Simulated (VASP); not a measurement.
# Si16C17 (a cell with a defect) in VASP: further runs

Runs on Si16C17 (a cell with a defect). Level: PBE. Tasks: single point.

Program: VASP 6.6.1. These are calculated values, not measurements. Logs are shortened: lines on timing, memory, paths and dates and some standing lists are left out, and cuts for length are marked.

## 1. The cell of the first run

The cell holds a defect, 33 atoms: a = 6.188 Å, b = 6.188 Å, c = 10.129 Å, α = 90.00°, β = 90.00°, γ = 120.00°.

## 2. Single point, PBE

File INCAR:

```
SYSTEM = Si16C17
ALGO = Normal ; EDIFF = 1E-6
ENCUT = 520 ; GGA = PE
GGA_COMPAT = .FALSE. ; ISIF = 2
ISMEAR = -1 ; LASPH = .TRUE.
LCHARG = .FALSE. ; LREAL = Auto
LWAVE = .FALSE. ; NBANDS = 88
NELM = 120 ; PREC = Accurate
SIGMA = 0.01
```

File KPOINTS:

```
Automatic mesh
0
Gamma
  1 1 1
  0.25 0.25 0.25
```

File POSCAR:

```
Si16C17
1.0
    6.1879230300      0.0000000600      0.0000000000
   -3.0939615600      5.3588985100      0.0000000000
    0.0000000000      0.0000000000     10.1287833600
Si C
16 17
Direct
    0.3306871823      0.1633807728      0.9415710319
    0.1603922037      0.3385089281      0.4338221920
   -0.0051078196      0.0235595058      0.6759721041
   -0.0026092660      0.0032027104      0.1949474019
    0.3409311961      0.6650767826      0.9378437333
    0.1624159712      0.8373564048      0.4364153959
   -0.0033829420      0.5036548080      0.6791172005
    0.0000401977      0.4960148051      0.1916403907
    0.8306224782      0.1528784224      0.9367984942
    0.6606873392      0.3355857471      0.4367257984
    0.4915922431      0.0075847621      0.6879680167
    0.4957276721      0.0004721064      0.1870711351
    0.8329833549      0.6533917266      0.9847053338
    0.6602789600      0.8390810074      0.4371642519
    0.4784069846      0.5065943992      0.6780360243
    0.4906098470      0.4973326077      0.1958778196
    0.3246732185      0.1759378310      0.7505741539
    0.1610997903      0.3326586587      0.2540930049
   -0.0009839669      0.0103405579      0.4932122470
    0.0060337532      0.0055677486      0.0136383606
    0.3209992446      0.6729067501      0.7488325824
    0.1625506075      0.8334436605      0.2508981493
   -0.0039958318      0.5014642459      0.4954441044
    0.0065896780      0.4876765243      0.0075410834
    0.8271485366      0.1787076110      0.7482492942
    0.6624451712      0.3337639175      0.2513193253
    0.4941121147      0.0039401699      0.5016845380
    0.4987429610     -0.0023206317      0.0005042067
    0.8314005465      0.6791007412      0.7075851803
    0.6600386882      0.8356980361      0.2520197056
    0.4901690697      0.5014000481      0.4947050225
    0.4837839644      0.4865813312      0.0153109208
   -0.2308032977     -0.2757639435      0.8307659174
```

Potentials or basis: VASP PAW PBE potentials, release 64 (Si, C).

The run is started by

```bash
> cat potpaw_PBE.64/Si/POTCAR potpaw_PBE.64/C/POTCAR > POTCAR
> mpirun -np 1 vasp_std > vasp.out
```

OUTCAR:

```text
SYSTEM = Si16C17
   EDIFF = 1E-6
   ENCUT = 520
   GGA = PE
   ISIF = 2
   ISMEAR = -1
   LASPH = .TRUE.
   LREAL = Auto
   NELM = 120
   PREC = Accurate

 ion  position               nearest neighbor table
   1  0.331  0.163  0.942-  28 1.89  32 1.89  20 1.89  17 1.94  12 3.04   9 3.06   5 3.07  11 3.08
                            13 3.10   5 3.12   9 3.13   4 3.13  16 3.14
   2  0.160  0.339  0.434-  18 1.82  19 1.86  23 1.86  31 1.87   3 2.98   8 2.99  16 2.99  15 3.00
                             4 3.01   7 3.05   6 3.08  10 3.08  14 3.09  14 3.10  10 3.11   6 3.11
   3  0.995  0.024  0.676-  19 1.85  29 1.87  25 1.88  17 1.92  33 2.29   7 2.97   2 2.98  15 2.99
                            14 3.01  11 3.07   9 3.08   6 3.08  11 3.13
   4  0.997  0.003  0.195-  20 1.84  18 1.86  22 1.88  30 1.90  13 2.84   2 3.01   6 3.02   8 3.04
                            14 3.05  16 3.05  12 3.09  12 3.10   9 3.12   1 3.13  16 3.13   8 3.15
   5  0.341  0.665  0.938-  28 1.89  32 1.90  21 1.92  24 1.93   9 3.02  15 3.07   1 3.07  12 3.10
                             1 3.12  13 3.12  16 3.12  11 3.13  13 3.14
   6  0.162  0.837  0.436-  22 1.88  19 1.89  27 1.90  23 1.90   4 3.02   7 3.04  14 3.08   3 3.08
                             2 3.08   8 3.08  10 3.08  12 3.09  11 3.10  10 3.10   2 3.11  14 3.11
   7  0.997  0.504  0.679-  29 1.85  23 1.86  21 1.88  25 1.88   3 2.97  15 2.97   6 3.04  10 3.04
                             2 3.05  11 3.09  11 3.10
   8  0.000  0.496  0.192-  18 1.85  24 1.87  22 1.91  26 1.91  13 2.72   2 2.99  16 3.03   4 3.04
                            10 3.08   6 3.08  12 3.09  12 3.10   4 3.15
   9  0.831  0.153  0.937-  28 1.89  20 1.90  25 1.92  24 1.93   5 3.02   1 3.06   3 3.08  12 3.11
                            11 3.11   4 3.12   1 3.13  13 3.13  13 3.14
  10  0.661  0.336  0.437-  26 1.88  23 1.89  27 1.90  31 1.90  16 3.02   7 3.04  14 3.07   8 3.08
                             6 3.08   2 3.08  15 3.09  11 3.09  12 3.10   6 3.10   2 3.11  14 3.12
  11  0.492  0.008  0.688-  27 1.89  21 1.90  25 1.90  17 1.91  15 3.06   3 3.07   1 3.08   7 3.09
                            10 3.09   7 3.10   6 3.10   9 3.11  14 3.12   3 3.13   5 3.13  15 3.13
  12  0.496  0.000  0.187-  30 1.88  28 1.89  22 1.90  26 1.90   1 3.04  14 3.08  16 3.09   4 3.09
                             6 3.09   8 3.09   8 3.10   4 3.10  16 3.10   5 3.10  10 3.10   9 3.11
  13  0.833  0.653  0.985-  33 1.72  24 1.83  32 1.90  20 1.91   8 2.72  16 2.82   4 2.84   1 3.10
                             5 3.12   9 3.13   9 3.14   5 3.14
  14  0.660  0.839  0.437-  30 1.88  27 1.89  31 1.90  19 1.90   3 3.01  15 3.02   4 3.05  16 3.05
                            10 3.07   6 3.08  12 3.08   2 3.09   2 3.10   6 3.11  10 3.12  11 3.12
  15  0.478  0.507  0.678-  31 1.86  21 1.88  29 1.92  17 1.92  33 2.24   7 2.97   3 2.99   2 3.00
                            14 3.02  11 3.06   5 3.07  10 3.09  11 3.13
  16  0.491  0.497  0.196-  32 1.83  18 1.86  26 1.88  30 1.90  13 2.82   2 2.99  10 3.02   8 3.03
                            14 3.05   4 3.05  12 3.09  12 3.10   5 3.12   4 3.13   1 3.14
  17  0.325  0.176  0.751-  11 1.91  15 1.92   3 1.92   1 1.94
  18  0.161  0.333  0.254-   2 1.82   8 1.85  16 1.86   4 1.86
  19  0.999  0.010  0.493-   3 1.85   2 1.86   6 1.89  14 1.90
  20  0.006  0.006  0.014-   4 1.84   1 1.89   9 1.90  13 1.91
  21  0.321  0.673  0.749-   7 1.88  15 1.88  11 1.90   5 1.92
  22  0.163  0.833  0.251-   6 1.88   4 1.88  12 1.90   8 1.91
[... 9 lines left out ...]
  32  0.484  0.487  0.015-  16 1.83   1 1.89   5 1.90  13 1.90
  33  0.769  0.724  0.831-  29 1.37  13 1.72  15 2.24   3 2.29

  LATTYP: Found a hexagonal cell.
 ALAT       =     6.1879230300
 C/A-ratio  =     1.6368631786

  Lattice vectors:

 A1 = (   6.1879230300,   0.0000000600,   0.0000000000)
 A2 = (  -3.0939615600,   5.3588985100,   0.0000000000)
 A3 = (   0.0000000000,   0.0000000000,  10.1287833600)

Analysis of symmetry for initial positions (statically):
=====================================================================
 Subroutine PRICEL returns:
 Original cell was already a primitive cell.

 Routine SETGRP: Setting up the symmetry group for a
 hexagonal supercell.

 Subroutine GETGRP returns: Found  1 space group operations
 (whereof  1 operations were pure point group operations)
 out of a pool of 24 trial point group operations.

The static configuration has the point symmetry C_1 .

Analysis of symmetry for dynamics (positions and initial velocities):
=====================================================================
 Subroutine PRICEL returns:
 Original cell was already a primitive cell.

 Routine SETGRP: Setting up the symmetry group for a
 hexagonal supercell.

 Subroutine GETGRP returns: Found  1 space group operations
 (whereof  1 operations were pure point group operations)
 out of a pool of 24 trial point group operations.

The dynamic configuration has the point symmetry C_1 .

 Subroutine INISYM returns: Found  1 space group operations
 (whereof  1 operations are pure point group operations),
[... 93 lines left out ...]
 generate k-points for:    1    1    1

 Generating k-lattice:

  Cartesian coordinates                     Fractional coordinates (reciprocal lattice)
     0.161605112  0.093302757  0.000000000     1.000000000  0.000000000  0.000000000
    -0.000000002  0.186605511  0.000000000     0.000000000  1.000000000  0.000000000
     0.000000000  0.000000000  0.098728541     0.000000000  0.000000000  1.000000000

  Length of vectors
     0.186605511  0.186605511  0.098728541

  Shift w.r.t. Gamma in fractional coordinates (k-lattice)
     0.250000000  0.250000000  0.250000000

 Subroutine IBZKPT returns following result:
 ===========================================

 Found      6 irreducible k-points:

 Following reciprocal coordinates:
            Coordinates               Weight
  0.250000  0.250000  0.250000      2.000000
 -0.250000  0.500000  0.250000      2.000000
  0.500000  0.250000  0.250000      2.000000
 -0.250000 -0.250000  0.250000      2.000000
  0.250000  0.500000  0.250000      2.000000
  0.500000 -0.250000  0.250000      2.000000
   k-points           NKPTS =      6   k-points in BZ     NKDIM =      6   number of bands    NBANDS=     88
   number of dos      NEDOS =    301   number of ions     NIONS =     33
   total plane-waves  NPLWV = 184320
   dimension x,y,z NGX =    48 NGY =   48 NGZ =   80
   dimension x,y,z NGXF=    96 NGYF=   96 NGZF=  160
   ions per type =              16  17
   NGX,Y,Z   is equivalent  to a cutoff of  12.90, 12.90, 13.13 a.u.
   NGXF,Y,Z  is equivalent  to a cutoff of  25.79, 25.79, 26.26 a.u.
 SYSTEM =  Si16C17
   PREC   = accura    normal or accurate (medium, high low for compatibility)
   ISTART =      0    job   : 0-new  1-cont  2-samecut
   ICHARG =      2    charge: 1-file 2-atom 10-const
   ISPIN  =      1    spin polarized calculation?
   LNONCOLLINEAR =      F non collinear calculations
   LSORBIT =      F    spin-orbit coupling
   LASPH  =      T    aspherical Exc in radial PAW
   ENCUT  =  520.0 eV  38.22 Ry    6.18 a.u.  11.51 11.51 18.83*2*pi/ulx,y,z
   NELM   =    120;   NELMIN=  2; NELMDL= -5     # of ELM steps
   EDIFF  = 0.1E-05   stopping-criterion for ELM
   LREAL  =      T    real-space projection
   EDIFFG = 0.1E-04   stopping-criterion for IOM
   NSW    =      0    number of steps for IOM
[... 5 lines left out ...]
   TEBEG  =    0.0;   TEEND  =   0.0 temperature during run
   PSTRESS=    0.0 pullay stress
   NELECT =     132.0000    total number of electrons
   NUPDOWN=      -1.0000    fix difference up-down
   EMIN   =  10.00;   EMAX   =-10.00  energy-range for DOS
   EFERMI =   0.00;   METHOD = LEGACY
   ISMEAR =    -1;   SIGMA  =   0.01  broadening in eV -4-tet -1-fermi 0-gaus
   EFERMI_NEDOS =   21; number of points for ismear=-14 and -15
   IALGO  =     38    algorithm
   IMIX   =      4    mixing-type and parameters
     AMIX     =   0.40;   BMIX     =  1.00
     AMIX_MAG =   1.60;   BMIX_MAG =  1.00
  volume/ion in A,a.u.               =      10.18        68.68
  Fermi-wavevector in a.u.,A,eV,Ry     =   1.199150  2.266065 19.564648  1.437961
  Thomas-Fermi vector in A             =   2.335020
   LORBIT       =      0    0 simple, 1 ext, 2 COOP (PROOUT), +10 PAW based schemes
   GGA     = PE    functional components
   LHFCALC =     F    Hartree Fock is set to
   AEXX    =    0.0000 exact exchange contribution
   IVDW    =     0    specifies the selected vdW correction
   LEPSILON=     F    determine dielectric tensor
   LRPA    =     F    only Hartree local field effects (RPA)
 non-spin polarized calculation
  energy-cutoff  :      520.00
  volume of cell :      335.88
 maximum number of plane-waves:      9024
 NGX is ok and might be reduce to    48

 number of electron     131.9999999 magnetization

 Free energy of the ion-electron system (eV)
  ---------------------------------------------------
  ext. energy  EPLUGINS =         0.00000000
  ---------------------------------------------------
  free energy    TOTEN  =      -248.93457527 eV

  energy without entropy =     -248.93457527  energy(sigma->0) =     -248.93457527

 E-fermi :   9.6870     XC(G=0): -11.4158

 val. band max:        9.4210580264   @ k =   0.5000  -0.2500   0.2500
 cond. band min:      10.2322122114   @ k =  -0.2500  -0.2500   0.2500
 fundamental gap:      0.8111541849
 Fermi energy:         9.6869586142

 k-point     1 :       0.2500    0.2500    0.2500
  band No.  band energies     occupation
      1      -7.3307      2.00000
      2      -6.3414      2.00000
      3      -5.8015      2.00000
      4      -5.4820      2.00000
      5      -5.2854      2.00000
      6      -4.9546      2.00000
[... 475 lines left out ...]
     77      13.5925      0.00000
     78      13.6619      0.00000
 [bands above 78 left out]

------------------------ aborting loop because EDIFF is reached ----------------------------------------

  FORCE on cell =-STRESS in cart. coord.  units (eV):
  Direction    XX          YY          ZZ          XY          YZ          ZX
  --------------------------------------------------------------------------------------
  -------------------------------------------------------------------------------------
  Total        0.8017035      0.1574184     37.4347427     -0.3143862     -3.7477484      3.5032762
  in kB        3.8242533      0.7509106    178.5696780     -1.4996720    -17.8773560     16.7111846
  external PRESSURE =      61.0482806 kB  Pullay stress =       0.0000000 kB

 VOLUME and BASIS-vectors are now :
 -----------------------------------------------------------------------------
  energy-cutoff  :      520.00
  volume of cell :      335.88
      direct lattice vectors                 reciprocal lattice vectors
     6.187923030  0.000000060  0.000000000     0.161605112  0.093302757  0.000000000
    -3.093961560  5.358898510  0.000000000    -0.000000002  0.186605511  0.000000000
     0.000000000  0.000000000 10.128783360     0.000000000  0.000000000  0.098728541

 POSITION                                       TOTAL-FORCE (eV/Angst)
 -----------------------------------------------------------------------------------
      1.54077      0.87554      9.53697        -0.160312      0.104660      0.060952
     -0.05484      1.81404      4.39409         0.106186     -0.032068     -0.023983
      6.08342      0.12625      6.84677         0.124650      0.081254     -0.061987
      6.16187      0.01716      1.97458        -0.050071      0.103068      0.049054
      0.05193      3.56408      9.49922        -0.042298      0.047246     -0.022520
     -1.58573      4.48731      4.42036         0.103975     -0.065629     -0.019987
[... 25 lines left out ...]
      1.48815      2.60754      0.15508         0.080962     -0.146728     -0.172713
      2.51897      3.88111      8.41465        -0.150360      0.177666      0.255847
 -----------------------------------------------------------------------------------
    total drift:                                0.021545     -0.018865     -0.038968

  FREE ENERGIE OF THE ION-ELECTRON SYSTEM (eV)
  ---------------------------------------------------
  free  energy   TOTEN  =      -248.9345752705 eV

  energy  without entropy=     -248.9345752705  energy(sigma->0) =     -248.93457527
```

Wall time 5.1 min (1 thread of Intel Xeon (Emerald Rapids), shared host); peak memory 0.47 GiB.

What came out:

* Free energy: -248.9346 eV
* Pressure: 6.1 GPa
* Largest force: 0.346 eV/Å
* Band gap on the k mesh: 0.81 eV

Forces in eV/Å, atoms in the order of the input:
```
Si  -0.160  0.105  0.061
Si   0.106 -0.032 -0.024
Si   0.125  0.081 -0.062
Si  -0.050  0.103  0.049
Si  -0.042  0.047 -0.023
Si   0.104 -0.066 -0.020
Si   0.073 -0.012 -0.040
Si  -0.110  0.030 -0.067
Si  -0.045  0.027  0.057
Si   0.080 -0.054 -0.007
Si   0.077 -0.018 -0.023
Si  -0.092  0.083 -0.020
Si  -0.115  0.101 -0.106
Si   0.115 -0.064  0.038
Si   0.078 -0.061 -0.028
Si  -0.127 -0.004  0.046
C   -0.067  0.043  0.021
C    0.112  0.018  0.070
C   -0.109  0.034  0.030
C    0.086  0.022 -0.212
C   -0.062 -0.030 -0.011
C    0.188 -0.074  0.045
C   -0.098  0.139  0.049
C    0.068 -0.099  0.088
C   -0.069  0.013  0.017
C    0.157 -0.115  0.015
C   -0.085  0.044  0.013
C    0.066 -0.061  0.045
C   -0.209 -0.139 -0.015
C    0.159 -0.121 -0.049
C   -0.083  0.029 -0.021
C    0.081 -0.147 -0.173
C   -0.150  0.178  0.256
```

Levels at points of the mesh, in eV from the valence-band top:
```csv
k point,band 63,band 64,band 65,band 66,band 67,band 68,band 69,band 70
"(0.25, 0.25, 0.25)",-2.36,-2.03,-1.60,-0.10,0.82,2.15,2.38,2.58
```

Caveat: the k points lie up to 0.59 Å⁻¹ apart.

## 3. Single point, PBE

File INCAR:

```
ALGO = Normal
EDIFF = 1E-6
ENCUT = 520
GGA = PE
GGA_COMPAT = F
ISIF = 2
ISMEAR = -1
LASPH = T
LCHARG = T
LELF = T
LREAL = Auto
LVHAR = T
LWAVE = F
NBANDS = 88
NELM = 120
PREC = Accurate
SIGMA = 0.01
```

KPOINTS is that of step 2.

File POSCAR:

```
Si16C17
1.0
    6.1879230300      0.0000000600      0.0000000000
   -3.0939615600      5.3588985100      0.0000000000
    0.0000000000      0.0000000000     10.1287833600
Si C
16 17
Direct
    0.3318315543      0.1523335399      0.9845814295
    0.1604847580      0.3392428476      0.4371563536
   -0.0210816641      0.0069956543      0.6783136489
   -0.0097414426     -0.0029354912      0.1959403148
    0.3304166951      0.6526949472      0.9367657164
    0.1608474833      0.8357142764      0.4367823699
   -0.0081773985      0.5076879130      0.6879716697
   -0.0044163947      0.5003438664      0.1870614597
    0.8406290562      0.1648284527      0.9378750302
    0.6625368339      0.3374977072      0.4364009815
    0.4969667127      0.0038871739      0.6790997256
    0.4998618489     -0.0041116714      0.1916532254
    0.8302651620      0.6629813839      0.9415726115
    0.6606504243      0.8387350408      0.4338171569
    0.4954160539      0.5240686990      0.6757543090
    0.4970882655      0.5028908394      0.1948287302
    0.3327990118      0.1802616672      0.7075210067
    0.1598328483      0.3354939428      0.2519966031
   -0.0094347978      0.0016988567      0.4948716763
   -0.0170180492     -0.0140258299      0.0154742178
    0.3273645982      0.6787915415      0.7482319180
    0.1622748944      0.8336388498      0.2513626671
   -0.0057482379      0.5040244736      0.5016873024
   -0.0014887933      0.4974555863      0.0004749830
    0.8211802824      0.1730368562      0.7488552900
    0.6624089320      0.3333375239      0.2508715914
    0.4962118281      0.0016130125      0.4954244574
    0.5061673573     -0.0126289069      0.0075358508
    0.8250588880      0.6761932408      0.7505992309
    0.6608177458      0.8324128460      0.2540882659
    0.4993038334      0.5106668777      0.4930974257
    0.5054055089      0.5048231394      0.0134001286
    0.2685934124      0.2235720609      0.8305964005
```

Potentials or basis: VASP PAW PBE potentials, release 64 (Si, C).

The run is started by

```bash
> cat potpaw_PBE.64/Si/POTCAR potpaw_PBE.64/C/POTCAR > POTCAR
> mpirun -np 1 vasp_std > vasp.out
```

Run time: 9.3 min. Hardware: 1 thread of Intel Xeon (Emerald Rapids), shared host; peak memory 0.47 GiB.

It converged, with:

| Quantity | Value |
| --- | --- |
| Free energy | -248.9321 eV |
| Pressure | 6.1 GPa |
| Largest force | 0.348 eV/Å |
| Band gap on the k mesh | 0.81 eV |

Forces in eV/Å, atoms in the order of the input:
```
Si  -0.113  0.106 -0.102
Si   0.115 -0.061  0.038
Si   0.085 -0.060 -0.039
Si  -0.125 -0.005  0.048
Si  -0.046  0.024  0.055
Si   0.082 -0.058 -0.010
Si   0.074 -0.015 -0.025
Si  -0.093  0.083 -0.020
Si  -0.049  0.045 -0.019
Si   0.106 -0.064 -0.024
Si   0.075 -0.017 -0.043
Si  -0.112  0.030 -0.069
Si  -0.158  0.103  0.058
Si   0.109 -0.033 -0.024
Si   0.126  0.086 -0.054
Si  -0.046  0.104  0.048
C   -0.229 -0.166 -0.008
C    0.157 -0.119 -0.044
C   -0.086  0.025 -0.018
C    0.084 -0.144 -0.175
C   -0.071  0.020  0.016
C    0.157 -0.114  0.014
C   -0.086  0.047  0.013
C    0.065 -0.063  0.050
C   -0.064 -0.029 -0.010
C    0.189 -0.074  0.044
C   -0.099  0.141  0.053
C    0.075 -0.096  0.089
C   -0.071  0.045  0.016
C    0.114  0.020  0.068
C   -0.112  0.036  0.023
C    0.082  0.015 -0.207
C   -0.136  0.189  0.258
```

Stress tensor (GPa, compression positive):
```
 0.42 -0.15  1.60
-0.15  0.06 -1.90
 1.60 -1.90 17.85
```

Levels at points of the mesh, in eV from the valence-band top:
| k point | band 63 | band 64 | band 65 | band 66 | band 67 | band 68 | band 69 | band 70 |
| --- | --- | --- | --- | --- | --- | --- | --- | --- |
| (0.25, 0.25, 0.25) | -2.37 | -2.03 | -1.60 | -0.10 | 0.82 | 2.15 | 2.37 | 2.58 |

Caveat: the k points lie up to 0.59 Å⁻¹ apart.
